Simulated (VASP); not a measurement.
Set up this calculation in VASP 6.6.1, as the native input.

- Task: single point
- Functional: PBE
- Potentials or basis: VASP PAW PBE potentials, release 64 (Al, P)
- Cutoff: 500 eV
- k mesh: 8 × 8 × 4
- Occupations: gaussian, width 0.1 eV
- Spin: no spin polarisation
- Dipole correction: no
- Further INCAR settings: ALGO = Normal; EDIFF = 1e-06; NBANDS = 22

The structure of Al5P2 lies in POSCAR:

```
Al5P2
1.0
    3.6838336143      0.0000000000      0.0000000000
    0.0000000000      3.6838336143      0.0000000000
    0.0000000000      0.0000000000      9.7008984011
Al P
5 2
Direct
    0.0000000000      0.0000000000      0.0000000000
    0.5000000000      0.5000000000      0.7110487899
    0.5000000000      0.5000000000      0.2889512101
    0.5000000000      0.0000000000      0.5128686265
    0.0000000000      0.5000000000      0.4871313735
    0.5000000000      0.0000000000      0.1436368314
    0.0000000000      0.5000000000      0.8563631686
```

One way to write it, as run:

INCAR

```
SYSTEM = Al5P2
PREC     = Accurate       ! precision mode
ENCUT    = 500            ! plane-wave cutoff, eV
EDIFF    = 1E-6           ! SCF threshold, eV
ISMEAR   = 0              ! smearing method
SIGMA    = 0.1            ! smearing width, eV
LREAL    = .FALSE.        ! projectors in reciprocal space
LASPH    = .TRUE.         ! aspherical terms in the spheres
NELM     = 120            ! most SCF steps
ALGO     = Normal         ! electronic algorithm
ISIF     = 2              ! what is computed and relaxed
LWAVE    = .FALSE.        ! write WAVECAR
LCHARG   = .FALSE.        ! write CHGCAR
GGA      = PE             ! functional
NBANDS   = 22             ! bands
GGA_COMPAT= .FALSE.
```

KPOINTS

```
regular mesh
0
G
  8 8 4
  0 0 0
```

Potentials or basis: VASP PAW PBE potentials, release 64 (Al, P).

Launch:

```console
$ cat potpaw_PBE.64/Al/POTCAR potpaw_PBE.64/P/POTCAR > POTCAR
$ mpirun -np 1 vasp_std > vasp.out
```

It gave:

The pressure is 8.0 GPa. The largest force is 0.009 eV/Å and the band gap on the k mesh is zero (an odd number of electrons rules out a gap without spin polarisation).

Caveat: the cell stands under pressure.

Run time: 2.1 min on 1 thread of Intel Xeon 8481C, with other jobs on the host, peak memory 0.27 GiB.
